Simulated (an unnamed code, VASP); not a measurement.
# Sn in VASP and in the unnamed code

```
Sn
1.0
     0.00000    3.28405    3.28405
     3.28405    0.00000    3.28405
     3.28405    3.28405    0.00000
Sn
2
Direct
  0.50000 0.50000 0.50000
  0.75000 0.75000 0.75000
```

Alike in both runs: task single point; functional r2SCAN; k mesh 8 × 8 × 8; occupations methfessel-paxton of order 1, width 0.3 eV; no spin polarisation.

```csv
,VASP,unnamed code
version,VASP 6.6.1,unnamed code
potentials or method,"VASP PAW PBE potentials, release 64 (Sn_d)","plane waves (500 eV) with PAW, scalar-relativistic"
plane-wave cutoff (eV),520,500
valence electrons in the cell,28,28
```

|  | VASP | unnamed code | unnamed code less VASP |
| --- | --- | --- | --- |
| pressure (GPa) | -0.1 | 0.0 | +0.03 |

VASP's potentials were made for PBE, not for r2SCAN.

Time and hardware:

- unnamed code: 4.2 s of wall time on 2 threads of an Arm Neoverse V1, started by `dft run input.yaml --threads 2 --pin off --max-ram 5120MiB --backend cpu --events-out ev --progress --plain --runs-dir out`.

Each run was timed once on a shared host, so it is rough. A time includes anything else that the run computed. The unnamed code was a development build. These times show the scale of the cost.
